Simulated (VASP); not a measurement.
# WS2 (P6_3/mmc) in VASP: further runs, part 2 of 2

VASP 6.6.1. Earlier steps stand in the parts before.

**3. Relaxation of shape and atoms at fixed volume, PBE+D3(BJ) (16.39 Å³/atom)**

This run uses another cell than the first one, of 16.39 Å³/atom.

Input file INCAR:

```
PREC = Accurate ; ENCUT = 600
EDIFF = 1E-6 ; ISMEAR = 0
SIGMA = 0.02 ; LREAL = False
LASPH = True ; NELM = 100
ALGO = Normal ; ISIF = 4
LWAVE = False ; LCHARG = False
GGA = PE ; IVDW = 12
IBRION = 2 ; NSW = 50
EDIFFG = -0.01
```

Input file KPOINTS:

```
regular mesh
0
Gamma
  12 12 4
```

Input file POSCAR:

```
WS2
1.0
    3.1061645696      0.0000000000      0.0000000000
   -1.5530822848      2.6900174256      0.0000000000
    0.0000000000      0.0000000000     11.7674057611
W S
2 4
Direct
    0.3333333333      0.6666666667      0.2500000000
    0.6666666667      0.3333333333      0.7500000000
    0.3333333333      0.6666666667      0.6174348704
    0.6666666667      0.3333333333      0.1174348704
    0.3333333333      0.6666666667      0.8825651296
    0.6666666667      0.3333333333      0.3825651296
```

Potentials or basis: VASP PAW PBE potentials, release 64 (W_sv, S).

The run is started by

```sh
$ cat potpaw_PBE.64/W_sv/POTCAR potpaw_PBE.64/S/POTCAR > POTCAR
$ mpirun -np 1 vasp_std > vasp.out
```

Wall time 7.1 min (1 thread of AMD EPYC 9R45 (Zen 5), shared host); peak memory 0.35 GiB.

It converged, with:

- Free energy: -49.7254 eV
- Energy gained by relaxing: 5.8 meV/atom
- Ionic steps: 5
- Pressure after relaxing: 4.3 GPa
- Largest force after relaxing: 0.005 eV/Å
- Band gap on the k mesh: 0.66 eV (least direct gap 1.92 eV)
- Dispersion energy per atom: -0.465 eV

Forces on the atoms (eV/Å):
```
W    0.000  0.000  0.000
W    0.000  0.000  0.000
S    0.000  0.000 -0.005
S    0.000  0.000 -0.005
S    0.000  0.000  0.005
S    0.000  0.000  0.005
```

The path:
```tsv
step	energy change (eV)	largest force (eV/Å)	pressure (GPa)	volume (Å³)
1	0.0000	0.5716	7.89	98.32
2	-0.0245	0.0892	4.58	98.32
3	-0.0258	0.0300	5.16	98.32
4	-0.0339	0.0130	4.56	98.32
5	-0.0346	0.0050	4.32	98.32
```

Final structure:
```
W S
1.0
     3.12027    0.00000    0.00000
    -1.56013    2.70223    0.00000
     0.00000    0.00000   11.66129
W S
2 4
Direct
  0.33333 0.66667 0.25000
  0.66667 0.33333 0.75000
  0.33333 0.66667 0.61471
  0.66667 0.33333 0.11471
  0.33333 0.66667 0.88529
  0.66667 0.33333 0.38529
```

Levels at points of the mesh, in eV from the valence-band top:
| k point | band 23 | band 24 | band 25 | band 26 | band 27 | band 28 | band 29 | band 30 |
| --- | --- | --- | --- | --- | --- | --- | --- | --- |
| (0.00, 0.00, 0.00) | -2.28 | -1.57 | -1.19 | 0.00 | 2.11 | 2.11 | 2.19 | 2.19 |
| (0.50, 0.00, 0.00) | -2.22 | -2.04 | -1.79 | -1.70 | 2.29 | 2.37 | 2.42 | 2.93 |
| (0.00, 0.00, 0.50) | -2.34 | -2.34 | -0.29 | -0.29 | 2.14 | 2.14 | 2.14 | 2.14 |
| (0.50, 0.00, 0.50) | -2.01 | -2.01 | -1.83 | -1.83 | 2.32 | 2.32 | 2.72 | 2.72 |

Caveat: spin-orbit coupling is left out, which moves the levels of the heavy elements.

**4. Single point, PBE+D3(BJ)**

This run uses another cell than the first one, of 18.24 Å³/atom.

Input file INCAR:

```
SYSTEM = WS2
ALGO = Normal
EDIFF = 1E-6
ENCUT = 520
GGA = PE
ISIF = 2
ISMEAR = 0
IVDW = 12
LASPH = .True.
LCHARG = .False.
LREAL = .False.
LWAVE = .False.
NBANDS = 35
NELM = 60
PREC = Accurate
SIGMA = 0.02
```

Input file KPOINTS:

```
k-points
0
Gamma
  12 12 4
  0 0 0
```

Input file POSCAR:

```
WS2
1.0
    3.1800000000      0.0000000000      0.0000000000
   -1.5900000000      2.7539607840      0.0000000000
    0.0000000000      0.0000000000     12.5000000000
W S
2 4
Direct
    0.3333333333      0.6666666667      0.2500000000
    0.6666666667      0.3333333333      0.7500000000
    0.3333333333      0.6666666667      0.6244657453
    0.6666666667      0.3333333333      0.1244657453
    0.3333333333      0.6666666667      0.8755342547
    0.6666666667      0.3333333333      0.3755342547
```

The run is started by

```sh
$ cat potpaw_PBE.64/W_sv/POTCAR potpaw_PBE.64/S/POTCAR > POTCAR
$ mpirun -np 1 vasp_std > vasp.out
```

It took 66 s on 1 thread of Intel Xeon 6975P-C (Granite Rapids), shared host; peak memory 0.34 GiB.

The run converged. Its results:

| Property | Result |
| --- | --- |
| Free energy | -49.7693 eV |
| Pressure | -2.2 GPa |
| Band gap on the k mesh | 1.06 eV (least direct gap 1.76 eV) |
| Dispersion energy per atom | -0.414 eV |

Forces in eV/Å, atoms in the order of the input:
```
W    0.000  0.000  0.000
W    0.000  0.000  0.000
S    0.000  0.000 -0.003
S    0.000  0.000 -0.003
S    0.000  0.000  0.003
S    0.000  0.000  0.003
```

Stress tensor (GPa, compression positive):
```
-2.59  0.00  0.00
 0.00 -2.59  0.00
 0.00  0.00 -1.54
```

Levels at points of the mesh, in eV from the valence-band top:
| k point | band 24 | band 25 | band 26 | band 27 | band 28 | band 29 |
| --- | --- | --- | --- | --- | --- | --- |
| (0.00, 0.00, 0.00) | -1.56 | -1.09 | 0.00 | 2.27 | 2.27 | 2.28 |
| (0.50, 0.00, 0.00) | -1.80 | -1.64 | -1.48 | 2.24 | 2.28 | 2.58 |
| (0.00, 0.00, 0.50) | -2.22 | -0.30 | -0.30 | 2.27 | 2.27 | 2.27 |
| (0.50, 0.00, 0.50) | -1.89 | -1.55 | -1.55 | 2.26 | 2.26 | 2.72 |

Caveat: spin-orbit coupling is left out, which moves the levels of the heavy elements.

**5. Single point, PBE+D3(BJ) (19.18 Å³/atom)**

This run uses another cell than the first one, of 19.18 Å³/atom.

Input file INCAR:

```
PREC = Accurate
ENCUT = 520
EDIFF = 1E-6
ISMEAR = 0
SIGMA = 0.02
LREAL = False
LASPH = True
NELM = 60
ALGO = Normal
ISIF = 2
LWAVE = False
LCHARG = False
GGA = PE
IVDW = 12
NBANDS = 35
```

Input file KPOINTS:

```
Automatic mesh
0
Gamma
  12 12 4
```

Input file POSCAR:

```
WS2
1.0
    3.1789161019      0.0000000000      0.0000000000
   -1.5894580509      2.7530221007      0.0000000000
    0.0000000000      0.0000000000     13.1472932957
W S
2 4
Direct
    0.3333333333      0.6666666667      0.2500000000
    0.6666666667      0.3333333333      0.7500000000
    0.3333333333      0.6666666667      0.6304156550
    0.6666666667      0.3333333333      0.1304156550
    0.3333333333      0.6666666667      0.8695843450
    0.6666666667      0.3333333333      0.3695843450
```

The run is started by

```sh
$ cat potpaw_PBE.64/W_sv/POTCAR potpaw_PBE.64/S/POTCAR > POTCAR
$ mpirun -np 1 vasp_std > vasp.out
```

It took 72 s on 1 thread of Intel Xeon 6975P-C (Granite Rapids), shared host; peak memory 0.35 GiB.

It converged, with:

```
Free energy                : -49.6968 eV
Pressure                   : -2.5 GPa
Band gap on the k mesh     : 1.29 eV (least direct gap 1.80 eV)
Dispersion energy per atom : -0.393 eV
```

Forces in eV/Å, atoms in the order of the input:
```
W    0.000  0.000  0.000
W    0.000  0.000  0.000
S    0.000  0.000 -0.002
S    0.000  0.000 -0.002
S    0.000  0.000  0.002
S    0.000  0.000  0.002
```

Levels at points of the mesh, in eV from the valence-band top:
```csv
k point,band 22,band 23,band 24,band 25,band 26,band 27,band 28,band 29,band 30,band 31
"(0.00, 0.00, 0.00)",-2.02,-2.02,-1.75,-0.87,0.00,2.46,2.46,2.47,2.47,2.57
"(0.50, 0.00, 0.00)",-2.56,-1.73,-1.65,-1.42,-1.33,2.44,2.46,2.79,2.96,3.37
"(0.00, 0.00, 0.50)",-2.03,-2.03,-2.03,-0.29,-0.29,2.46,2.46,2.46,2.46,2.61
"(0.50, 0.00, 0.50)",-2.61,-1.69,-1.69,-1.37,-1.37,2.45,2.45,2.89,2.89,3.60
```

Caveat: spin-orbit coupling is left out, which moves the levels of the heavy elements.

**6. Relaxation of shape and atoms at fixed volume, PBE+D3(BJ) (15.34 Å³/atom)**

This run uses another cell than the first one, of 15.34 Å³/atom.

Input file INCAR:

```
PREC = Accurate
ENCUT = 600
EDIFF = 1E-7
ISMEAR = 0
SIGMA = 0.02
LREAL = False
LASPH = True
NELM = 60
ALGO = Normal
ISIF = 4
LWAVE = False
LCHARG = False
GGA = PE
IVDW = 12
IBRION = 2
NSW = 50
EDIFFG = -0.01
```

KPOINTS is that of step 5.

Input file POSCAR:

```
WS2
1.0
    3.0629198612      0.0000000000      0.0000000000
   -1.5314599306      2.6525664096      0.0000000000
    0.0000000000      0.0000000000     11.3295641484
W S
2 4
Direct
    0.3333333333      0.6666666667      0.2500000000
    0.6666666667      0.3333333333      0.7500000000
    0.3333333333      0.6666666667      0.6120881693
    0.6666666667      0.3333333333      0.1120881693
    0.3333333333      0.6666666667      0.8879118307
    0.6666666667      0.3333333333      0.3879118307
```

Potentials or basis: VASP PAW PBE potentials, release 64 (W_sv, S).

The run is started by

```sh
$ cat potpaw_PBE.64/W_sv/POTCAR potpaw_PBE.64/S/POTCAR > POTCAR
$ mpirun -np 1 vasp_std > vasp.out
```

Wall time 3.5 min (1 thread of Intel Xeon 6975P-C (Granite Rapids), shared host); peak memory 0.34 GiB.

The run converged. Its results:

- Free energy: -49.4215 eV
- Energy gained by relaxing: 5.6 meV/atom
- Ionic steps: 5
- Pressure after relaxing: 11.8 GPa
- Largest force after relaxing: 0.003 eV/Å
- Band gap on the k mesh: 0.39 eV (least direct gap 1.72 eV)
- Dispersion energy per atom: -0.499 eV

Forces on the atoms (eV/Å):
```
W    0.000  0.000  0.000
W    0.000  0.000  0.000
S    0.000  0.000 -0.003
S    0.000  0.000 -0.003
S    0.000  0.000  0.003
S    0.000  0.000  0.003
```

Step by step:
| step | energy change (eV) | largest force (eV/Å) | pressure (GPa) | volume (Å³) |
| --- | --- | --- | --- | --- |
| 1 | 0.0000 | 0.6212 | 15.23 | 92.05 |
| 2 | -0.0239 | 0.1705 | 11.29 | 92.05 |
| 3 | -0.0277 | 0.0379 | 12.32 | 92.05 |
| 4 | -0.0333 | 0.0094 | 11.86 | 92.05 |
| 5 | -0.0335 | 0.0031 | 11.77 | 92.05 |

Final structure:
```
W S
1.0
     3.07119    0.00000    0.00000
    -1.53560    2.65973    0.00000
     0.00000    0.00000   11.26861
W S
2 4
Direct
  0.33333 0.66667 0.25000
  0.66667 0.33333 0.75000
  0.33333 0.66667 0.60957
  0.66667 0.33333 0.10957
  0.33333 0.66667 0.89043
  0.66667 0.33333 0.39043
```

Levels at points of the mesh, in eV from the valence-band top:
```csv
k point,band 24,band 25,band 26,band 27,band 28,band 29
"(0.00, 0.00, 0.00)",-1.92,-0.97,0.00,1.93,1.93,2.14
"(0.50, 0.00, 0.00)",-2.32,-1.87,-1.76,2.27,2.37,2.47
"(0.00, 0.00, 0.50)",-2.41,-0.26,-0.26,2.04,2.04,2.04
"(0.50, 0.00, 0.50)",-2.10,-2.04,-2.04,2.40,2.40,2.73
```

Caveat: spin-orbit coupling is left out, which moves the levels of the heavy elements. A k mesh can miss the band edges.

**7. The runs side by side**

```csv
task,cell,cutoff (eV),gap on the mesh (eV),pressure (GPa)
single point,"a = 3.165, b = 3.165, c = 12.417 Å, angles 90.0, 90.0, 120.0°, 6 atoms, atomic positions A",520,1.03,-1.3
relaxation of shape and atoms at fixed volume,"relaxed from a = 3.106, b = 3.106, c = 11.767 Å, angles 90.0, 90.0, 120.0°, 6 atoms, atomic positions B",600,0.66,4.3
single point,"a = 3.180, b = 3.180, c = 12.500 Å, angles 90.0, 90.0, 120.0°, 6 atoms, atomic positions C",520,1.06,-2.2
single point,"a = 3.179, b = 3.179, c = 13.147 Å, angles 90.0, 90.0, 120.0°, 6 atoms, atomic positions D",520,1.29,-2.5
relaxation of shape and atoms at fixed volume,"relaxed from a = 3.063, b = 3.063, c = 11.330 Å, angles 90.0, 90.0, 120.0°, 6 atoms, atomic positions E",600,0.39,11.8
```

Alike in all rows: level PBE+D3(BJ); potentials or basis VASP PAW PBE potentials, release 64 (W_sv, S); no spin polarisation; k mesh 12 × 12 × 4; smearing gaussian 0.02 eV.

Caveats: spin-orbit coupling is left out, which moves the levels of the heavy elements.

Total energies depend on the potentials used, so only differences within one code and one set of settings carry meaning.
